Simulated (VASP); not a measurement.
A run of VASP 6.6.1:

Contents of POSCAR:

```
LiPr
1.0
    1.5785740000      2.7238750000     -0.0010630000
   -1.5806210000      2.7250570000     -0.0038970000
    0.0047030000     -0.0047530000      5.2460430000
Pr Li
1 1
Direct
    0.0000680000      0.0078650000      0.0083340000
    0.3186010000      0.3512460000      0.4907380000
```

Contents of INCAR.step1:

```
ALGO     = Normal         # electronic algorithm
EDIFF    = 1E-6           # SCF threshold, eV
ENCUT    = 520            # plane-wave cutoff, eV
GGA      = PE             # functional
ISIF     = 2              # what is computed and relaxed
ISMEAR   = 1              # smearing method
ISPIN    = 2              # spin polarisation
LASPH    = True           # aspherical terms in the spheres
LCHARG   = True           # write CHGCAR
LDAU     = True           # DFT+U
LDAUJ    = 0 0          
LDAUL    = 3 -1           # shell
LDAUPRINT= 1            
LDAUTYPE = 2            
LDAUU    = 3.9 0          # U, eV
LMAXMIX  = 6              # l up to which the mixer works
LREAL    = False          # projectors in reciprocal space
LWAVE    = False          # write WAVECAR
MAGMOM   = 2 0            # initial moments
NBANDS   = 19             # bands
NELM     = 150            # most SCF steps
PREC     = Accurate       # precision mode
SIGMA    = 0.1031         # smearing width, eV
```

File KPOINTS.step1:

```
Automatic mesh
0
Gamma
  7 7 4
  0.5 0.5 0
```

File INCAR.step2:

```
ALGO     = Normal         # electronic algorithm
EDIFF    = 1E-6           # SCF threshold, eV
ENCUT    = 520            # plane-wave cutoff, eV
GGA      = PE             # functional
ICHARG   = 11             # starting density
ISIF     = 2              # what is computed and relaxed
ISMEAR   = -5             # smearing method
ISPIN    = 2              # spin polarisation
LASPH    = True           # aspherical terms in the spheres
LCHARG   = False          # write CHGCAR
LDAU     = True           # DFT+U
LDAUJ    = 0 0          
LDAUL    = 3 -1           # shell
LDAUPRINT= 1            
LDAUTYPE = 2            
LDAUU    = 3.9 0          # U, eV
LMAXMIX  = 6              # l up to which the mixer works
LORBIT   = 11             # projections on sites
LREAL    = False          # projectors in reciprocal space
LWAVE    = False          # write WAVECAR
MAGMOM   = 2 0            # initial moments
NEDOS    = 1001           # points of the DOS
NELM     = 150            # most SCF steps
PREC     = Accurate       # precision mode
SIGMA    = 0.1031         # smearing width, eV
```

Contents of KPOINTS.step2:

```
k-points
0
Gamma
  11 11 6
```

Potentials or basis: VASP PAW PBE potentials, release 64 (Pr, Li_sv).

The run is started by

```sh
$ cat potpaw_PBE.64/Pr/POTCAR potpaw_PBE.64/Li_sv/POTCAR > POTCAR
$ cp INCAR.step1 INCAR
$ cp KPOINTS.step1 KPOINTS
$ mpirun -np 1 vasp_std > vasp.out
$ cp INCAR.step2 INCAR
$ cp KPOINTS.step2 KPOINTS
$ mpirun -np 1 vasp_std > vasp.out
```

Hardware: 1 thread of Intel(R) Xeon(R) 6975P-C (Granite Rapids), with other jobs on the host.

Problem. How long does it take, and how much memory?

Solution. Run time: 9.8 min on 1 thread of Intel(R) Xeon(R) 6975P-C (Granite Rapids), with other jobs on the host, peak memory 0.49 GiB. Counts: k points 364.
